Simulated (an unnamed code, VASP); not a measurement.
## Two plane-wave programs on SiMo3

```xyz
24
Lattice="4.8616 0.0000 0.0000 0.0000 4.8616 0.0000 0.0000 0.0000 28.3694" Properties=species:S:1:pos:R:3 pbc="T T T"
Mo    0.0000    2.4308    7.6721
Mo    1.2196    0.0000    8.7844
Mo    3.6420    0.0000    8.7844
Mo    0.0000    2.4308    9.9581
Mo    2.4308    1.2188   11.1415
Mo    2.4308    3.6428   11.1415
Mo    0.0000    2.4308   12.4203
Mo    1.2139    0.0000   13.5858
Mo    3.6477    0.0000   13.5858
Mo    0.0000    2.4308   14.8268
Mo    2.4308    1.2186   15.9894
Mo    2.4308    3.6430   15.9894
Mo    0.0000    2.4308   17.3304
Mo    1.2100    0.0000   18.3910
Mo    3.6516    0.0000   18.3910
Mo    0.0000    2.4308   19.8500
Mo    2.4308    1.1931   20.6717
Mo    2.4308    3.6685   20.6717
Si    2.4308    2.4308    8.6023
Si    0.0000    0.0000   11.1575
Si    2.4308    2.4308   13.5700
Si    0.0000    0.0000   16.0085
Si    2.4308    2.4308   18.4050
Si    0.0000    0.0000   20.7961
```

Alike in both runs: functional PBEsol; k mesh 7 × 7 × 1; occupations gaussian, width 0.1 eV; no spin polarisation.

The unnamed code relaxed the structure, and its values are those at the end. VASP's run is a single point on that final structure, the one shown.

|  | VASP | unnamed code |
| --- | --- | --- |
| version | VASP 6.6.1 | unnamed code |
| potentials or method | VASP PAW PBE potentials, release 64 (Mo_sv, Si) | scalar-relativistic, plane waves, PAW |
| plane-wave cutoff (eV) | 520 | 420 |
| valence electrons in the cell | 276 | 276 |

|  | VASP | unnamed code | unnamed code less VASP |
| --- | --- | --- | --- |
| gap on the k mesh at the Fermi level (eV) | none | none | - |
| rms of the force components (eV/Å) | 0.021 | 0.003 | -0.0182 |

VASP's potentials were made for PBE, not for PBEsol. A gap of «none» marks a metal or a gap that the smearing closes. The unnamed code's warnings: xc potential rough in thin density.

Time and hardware:

|  | unnamed code | VASP |
| --- | --- | --- |
| wall time | 8.2 min | not given |
| run on | 2 threads | 4 cores (one MPI rank each) |
| processor | Intel Xeon 6975P-C (Granite Rapids) | Intel Xeon Platinum 8259CL (Skylake/Cascade Lake) |
| launch command | `dft run input.yaml --threads 2 --pin off --max-ram 5120MiB --backend cpu --events-out ev --progress --plain --runs-dir out` | `mpirun -np 4 vasp_std > vasp.out` |

Each run was timed once on a shared host, so it is rough. The unnamed code's time covers its whole relaxation, of 7 steps. The unnamed code was a development build.
